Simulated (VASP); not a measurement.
# ReB (P4/mmm) in VASP: single point with PBE

Aim: the single point of ReB with PBE.

All numbers are computed with VASP 6.6.1; they aren't measurements. Logs are shortened: lines on timing, memory, paths and dates and some standing lists are left out, and cuts for length are marked.

### 1 The cell of the first run

Symmetry: P4/mmm, No. 123, tetragonal system. Conventional cell: a = 2.839 Å, b = 2.839 Å, c = 5.892 Å, α = 90.00°, β = 90.00°, γ = 90.00°. Re (site symmetry 4mm) has 4 B at 2.20 Å and 5 Re at 2.53 to 2.84 Å within 2.9 Å. B (site symmetry mmm) has 4 B at 2.01 Å and 4 Re at 2.20 Å within 2.7 Å.

### 2 Single point, PBE

File POSCAR:

```
ReB
1.0
    2.8389097328      0.0000000000      0.0000000000
    0.0000000000      2.8389097328      0.0000000000
    0.0000000000      0.0000000000      5.8916187870
Re B
2 2
Direct
    0.5000000000      0.5000000000      0.2147299195
    0.5000000000      0.5000000000      0.7852700805
    0.0000000000      0.5000000000      0.5000000000
    0.5000000000      0.0000000000      0.5000000000
```

File INCAR.step1:

```
SYSTEM = ReB
ALGO = Normal
EDIFF = 1E-6
ENCUT = 420
GGA = PE
GGA_COMPAT = .FALSE.
ISIF = 2
ISMEAR = 0
LASPH = .TRUE.
LCHARG = .TRUE.
LMAXMIX = 4
LORBIT = 11
LREAL = .FALSE.
LWAVE = .FALSE.
NBANDS = 26
NEDOS = 2001
NELM = 120
PREC = Accurate
SIGMA = 0.1
```

File KPOINTS.step1:

```
k-points
0
G
  16 16 8
  0 0 0
```

File INCAR.step2:

```
SYSTEM = ReB
ALGO = Normal
EDIFF = 1E-6
ENCUT = 420
GGA = PE
GGA_COMPAT = .FALSE.
ICHARG = 11
ISIF = 2
ISMEAR = -5
LASPH = .TRUE.
LCHARG = .FALSE.
LMAXMIX = 4
LORBIT = 11
LREAL = .FALSE.
LWAVE = .FALSE.
NEDOS = 1001
NELM = 120
PREC = Accurate
SIGMA = 0.1
```

File KPOINTS.step2:

```
k-points
0
G
  24 24 12
  0 0 0
```

Potentials or basis: VASP PAW PBE potentials, release 64 (Re_sv_GW, B).

Started as:

```bash
> cat potpaw_PBE.64/Re_sv_GW/POTCAR potpaw_PBE.64/B/POTCAR > POTCAR
> cp INCAR.step1 INCAR
> cp KPOINTS.step1 KPOINTS
> mpirun -np 1 vasp_std > vasp.out
> cp INCAR.step2 INCAR
> cp KPOINTS.step2 KPOINTS
> mpirun -np 1 vasp_std > vasp.out
```

OUTCAR:

```text
SYSTEM = ReB
   EDIFF = 1E-6
   ENCUT = 420
   GGA = PE
   ICHARG = 11
   ISIF = 2
   ISMEAR = -5
   LASPH = .TRUE.
   LORBIT = 11
   LREAL = .FALSE.
   NELM = 120
   PREC = Accurate

 ion  position               nearest neighbor table
   1  0.500  0.500  0.215-   3 2.20   4 2.20   4 2.20   3 2.20   2 2.53
   2  0.500  0.500  0.785-   3 2.20   4 2.20   4 2.20   3 2.20   1 2.53
   3  0.000  0.500  0.500-   4 2.01   4 2.01   4 2.01   4 2.01   1 2.20   2 2.20   1 2.20   2 2.20

   4  0.500  0.000  0.500-   3 2.01   3 2.01   3 2.01   3 2.01   2 2.20   2 2.20   1 2.20   1 2.20

  LATTYP: Found a simple tetragonal cell.
 ALAT       =     2.8389097328
 C/A-ratio  =     2.0753103626

  Lattice vectors:

 A1 = (   2.8389097328,   0.0000000000,   0.0000000000)
 A2 = (   0.0000000000,   2.8389097328,   0.0000000000)
 A3 = (   0.0000000000,   0.0000000000,   5.8916187870)

Analysis of symmetry for initial positions (statically):
=====================================================================
 Subroutine PRICEL returns:
 Original cell was already a primitive cell.

 Routine SETGRP: Setting up the symmetry group for a
 simple tetragonal supercell.

 Subroutine GETGRP returns: Found 16 space group operations
 (whereof 16 operations were pure point group operations)
 out of a pool of 16 trial point group operations.

The static configuration has the point symmetry D_4h.

Analysis of symmetry for dynamics (positions and initial velocities):
=====================================================================
 Subroutine PRICEL returns:
 Original cell was already a primitive cell.

 Routine SETGRP: Setting up the symmetry group for a
 simple tetragonal supercell.

 Subroutine GETGRP returns: Found 16 space group operations
 (whereof 16 operations were pure point group operations)
 out of a pool of 16 trial point group operations.

The dynamic configuration has the point symmetry D_4h.

 Subroutine INISYM returns: Found 16 space group operations
 (whereof 16 operations are pure point group operations),
 and found     1 'primitive' translations

----------------------------------------------------------------------------------------

                                     Primitive cell

  volume of cell :      47.4830

  direct lattice vectors                    reciprocal lattice vectors
     2.838909733  0.000000000  0.000000000     0.352247903  0.000000000  0.000000000
     0.000000000  2.838909733  0.000000000     0.000000000  0.352247903  0.000000000
     0.000000000  0.000000000  5.891618787     0.000000000  0.000000000  0.169732638

  length of vectors
     2.838909733  2.838909733  5.891618787     0.352247903  0.352247903  0.169732638

  position of ions in fractional coordinates (direct lattice)
     0.500000000  0.500000000  0.214729920
     0.500000000  0.500000000  0.785270080
     0.000000000  0.500000000  0.500000000
     0.500000000  0.000000000  0.500000000

  ion indices of the primitive-cell ions
   primitive index   ion index
                 1           1
                 2           2
                 3           3
                 4           4

----------------------------------------------------------------------------------------

 KPOINTS: k-points

Automatic generation of k-mesh.
 Grid dimensions read from file:
 generate k-points for:   24   24   12

 Generating k-lattice:

  Cartesian coordinates                     Fractional coordinates (reciprocal lattice)
     0.014676996  0.000000000  0.000000000     0.041666667  0.000000000  0.000000000
     0.000000000  0.014676996  0.000000000     0.000000000  0.041666667  0.000000000
     0.000000000  0.000000000  0.014144387     0.000000000  0.000000000  0.083333333

  Length of vectors
     0.014676996  0.014676996  0.014144387

  Shift w.r.t. Gamma in fractional coordinates (k-lattice)
     0.000000000  0.000000000  0.000000000

 TETIRR: Found  10368 inequivalent tetrahedra from    41472

 Subroutine IBZKPT returns following result:
 ===========================================

 Found    637 irreducible k-points:

 Following reciprocal coordinates:
            Coordinates               Weight
  0.000000  0.000000  0.000000      1.000000
  0.041667  0.000000  0.000000      4.000000
  0.083333  0.000000  0.000000      4.000000
  0.125000  0.000000  0.000000      4.000000
  0.166667  0.000000  0.000000      4.000000
  0.208333  0.000000  0.000000      4.000000
[... 16 lines left out ...]
  0.416667  0.041667  0.000000      8.000000
  0.458333  0.041667  0.000000      8.000000
 [... further k-points ...]
   k-points           NKPTS =    637   k-points in BZ     NKDIM =    637   number of bands    NBANDS=     22
   number of dos      NEDOS =   1001   number of ions     NIONS =      4
   total plane-waves  NPLWV =  16000
   dimension x,y,z NGX =    20 NGY =   20 NGZ =   40
   dimension x,y,z NGXF=    40 NGYF=   40 NGZF=   80
   ions per type =               2   2
   NGX,Y,Z   is equivalent  to a cutoff of  11.71, 11.71, 11.29 a.u.
   NGXF,Y,Z  is equivalent  to a cutoff of  23.42, 23.42, 22.57 a.u.
 SYSTEM =  ReB
   PREC   = accura    normal or accurate (medium, high low for compatibility)
   ISTART =      0    job   : 0-new  1-cont  2-samecut
   ICHARG =     11    charge: 1-file 2-atom 10-const
   ISPIN  =      1    spin polarized calculation?
   LNONCOLLINEAR =      F non collinear calculations
   LSORBIT =      F    spin-orbit coupling
   LASPH  =      T    aspherical Exc in radial PAW
   ENCUT  =  420.0 eV  30.87 Ry    5.56 a.u.   4.74  4.74  9.85*2*pi/ulx,y,z
   NELM   =    120;   NELMIN=  2; NELMDL=  0     # of ELM steps
   EDIFF  = 0.1E-05   stopping-criterion for ELM
   LREAL  =      F    real-space projection
   EDIFFG = 0.1E-04   stopping-criterion for IOM
   NSW    =      0    number of steps for IOM
   IBRION =     -1    ionic relax: 0-MD 1-quasi-New 2-CG
   NFREE  =      0    steps in history (QN), initial steepest desc. (CG)
   ISIF   =      2    stress and relaxation
   ISYM   =      2    0-nonsym 1-usesym 2-fastsym
   POTIM  = 0.5000    time-step for ionic-motion
   TEBEG  =    0.0;   TEEND  =   0.0 temperature during run
   PSTRESS=    0.0 pullay stress
   NELECT =      36.0000    total number of electrons
   NUPDOWN=      -1.0000    fix difference up-down
   EMIN   =  10.00;   EMAX   =-10.00  energy-range for DOS
   EFERMI =   0.00;   METHOD = LEGACY
   ISMEAR =    -5;   SIGMA  =   0.10  broadening in eV -4-tet -1-fermi 0-gaus
   EFERMI_NEDOS =   21; number of points for ismear=-14 and -15
   IALGO  =     38    algorithm
   IMIX   =      4    mixing-type and parameters
     AMIX     =   0.40;   BMIX     =  1.00
     AMIX_MAG =   1.60;   BMIX_MAG =  1.00
  volume/ion in A,a.u.               =      11.87        80.11
  Fermi-wavevector in a.u.,A,eV,Ry     =   1.492782  2.820949 30.319198  2.228398
  Thomas-Fermi vector in A             =   2.605266
   LORBIT       =     11    0 simple, 1 ext, 2 COOP (PROOUT), +10 PAW based schemes
   GGA     = PE    functional components
   LHFCALC =     F    Hartree Fock is set to
   AEXX    =    0.0000 exact exchange contribution
   IVDW    =     0    specifies the selected vdW correction
   LEPSILON=     F    determine dielectric tensor
   LRPA    =     F    only Hartree local field effects (RPA)
 non-spin polarized calculation
 Fermi weights with tetrahedron method with Bloechl corrections
  energy-cutoff  :      420.00
  volume of cell :       47.48
 maximum number of plane-waves:       950
 NGX is ok and might be reduce to    20

 number of electron      36.0000006 magnetization

 Free energy of the ion-electron system (eV)
  ---------------------------------------------------
  ext. energy  EPLUGINS =         0.00000000
  ---------------------------------------------------
  free energy    TOTEN  =       -38.93072990 eV

  energy without entropy =      -38.93072990  energy(sigma->0) =      -38.93072990

 E-fermi :   9.8753     XC(G=0): -12.8958

 val. band max:        9.9871212329   @ k =   0.4167   0.2917   0.3333
 cond. band min:       9.8015181812   @ k =   0.2500   0.2083   0.2500
 fundamental gap:     -0.1856030517
 Fermi energy:         9.8752723637

 k-point     1 :       0.0000    0.0000    0.0000
  band No.  band energies     occupation
      1     -70.1242      2.00000
      2     -70.0685      2.00000
      3     -32.4605      2.00000
      4     -31.7848      2.00000
      5     -31.7848      2.00000
      6     -31.7294      2.00000
[... 14 lines left out ...]
     21      12.2646      0.00000
     22      12.8380      0.00000

 k-point     2 :       0.0417    0.0000    0.0000
  band No.  band energies     occupation
      1     -70.1237      2.00000
      2     -70.0681      2.00000
      3     -32.4595      2.00000
      4     -31.7935      2.00000
      5     -31.7841      2.00000
      6     -31.7296      2.00000
[... 14 lines left out ...]
     21      12.2189      0.00000
     22      12.7597      0.00000

 k-point     3 :       0.0833    0.0000    0.0000
  band No.  band energies     occupation
      1     -70.1225      2.00000
      2     -70.0668      2.00000
      3     -32.4565      2.00000
      4     -31.8186      2.00000
      5     -31.7821      2.00000
      6     -31.7458      2.00000
[... 14 lines left out ...]
     21      12.0890      0.00000
     22      12.5038      0.00000
[... 476 lines left out ...]
 k-point    23 :       0.4167    0.0417    0.0000
  band No.  band energies     occupation
      1     -70.0996      2.00000
      2     -70.0443      2.00000
      3     -32.4031      2.00000
      4     -32.2404      2.00000
      5     -32.1536      2.00000
      6     -31.7553      2.00000
[... 14 lines left out ...]
     21      12.0016      0.00000
     22      12.7704      0.00000

 k-point    24 :       0.4583    0.0417    0.0000
  band No.  band energies     occupation
      1     -70.0983      2.00000
      2     -70.0431      2.00000
      3     -32.4001      2.00000
      4     -32.2642      2.00000
      5     -32.1765      2.00000
      6     -31.7532      2.00000
[... 14 lines left out ...]
     21      12.6596      0.00000
     22      13.3922      0.00000

 [... further k-points ...]

------------------------ aborting loop because EDIFF is reached ----------------------------------------

  FORCE on cell =-STRESS in cart. coord.  units (eV):
  Direction    XX          YY          ZZ          XY          YZ          ZX
  --------------------------------------------------------------------------------------
  -------------------------------------------------------------------------------------
  Total       -0.2831061     -0.2831061     -0.0846583      0.0000000      0.0000000      0.0000000
  in kB       -9.5526089     -9.5526089     -2.8565530      0.0000000      0.0000000      0.0000000
  external PRESSURE =      -7.3205902 kB  Pullay stress =       0.0000000 kB

 VOLUME and BASIS-vectors are now :
 -----------------------------------------------------------------------------
  energy-cutoff  :      420.00
  volume of cell :       47.48
      direct lattice vectors                 reciprocal lattice vectors
     2.838909733  0.000000000  0.000000000     0.352247903  0.000000000  0.000000000
     0.000000000  2.838909733  0.000000000     0.000000000  0.352247903  0.000000000
     0.000000000  0.000000000  5.891618787     0.000000000  0.000000000  0.169732638

 POSITION                                       TOTAL-FORCE (eV/Angst)
 -----------------------------------------------------------------------------------
      1.41945      1.41945      1.26511        -0.000000     -0.000000     -0.023202
      1.41945      1.41945      4.62651         0.000000      0.000000      0.023202
      0.00000      1.41945      2.94581         0.000000      0.000000      0.000000
      1.41945      0.00000      2.94581         0.000000      0.000000      0.000000
 -----------------------------------------------------------------------------------
    total drift:                                0.000000      0.000000     -0.000000

  FREE ENERGIE OF THE ION-ELECTRON SYSTEM (eV)
  ---------------------------------------------------
  free  energy   TOTEN  =       -38.9307299037 eV

  energy  without entropy=      -38.9307299037  energy(sigma->0) =      -38.93072990

 total charge

# of ion       s       p       d       f       tot
--------------------------------------------------
    1        4.306   6.035   4.173   0.060  14.575
    2        4.306   6.035   4.173   0.060  14.575
    3        0.704   1.194   0.000   0.000   1.898
    4        0.704   1.194   0.000   0.000   1.898
--------------------------------------------------
tot         10.020  14.458   8.347   0.120  32.945
```

It took 8.8 min on 1 thread of Intel Xeon Platinum 8259CL at 2.50GHz (Skylake/Cascade Lake), shared host; peak memory 0.56 GiB.

Results:

- Valence electrons inside the program's atomic spheres: Re 14.57; B 1.90

Levels at points of the mesh, in eV from the Fermi level:
```csv
k point,band 15,band 16,band 17,band 18,band 19,band 20,band 21,band 22
"(0.00, 0.00, 0.00)",-3.83,-3.14,-0.69,1.41,1.41,2.04,2.39,2.96
"(0.50, 0.00, 0.00)",-2.17,-0.97,-0.70,0.18,1.01,1.78,3.01,4.48
"(0.50, 0.50, 0.00)",-3.43,-1.90,-0.24,-0.24,1.04,3.12,3.59,3.96
"(0.00, 0.00, 0.50)",-3.39,-3.16,-1.08,-0.50,-0.50,2.12,2.31,5.11
"(0.50, 0.00, 0.50)",-1.71,-1.35,-0.67,-0.26,-0.07,1.68,2.81,4.44
"(0.50, 0.50, 0.50)",-4.52,-2.15,-0.87,1.45,1.45,3.76,3.78,4.35
```

Caveat: spin-orbit coupling is left out, which moves the levels of the heavy elements.
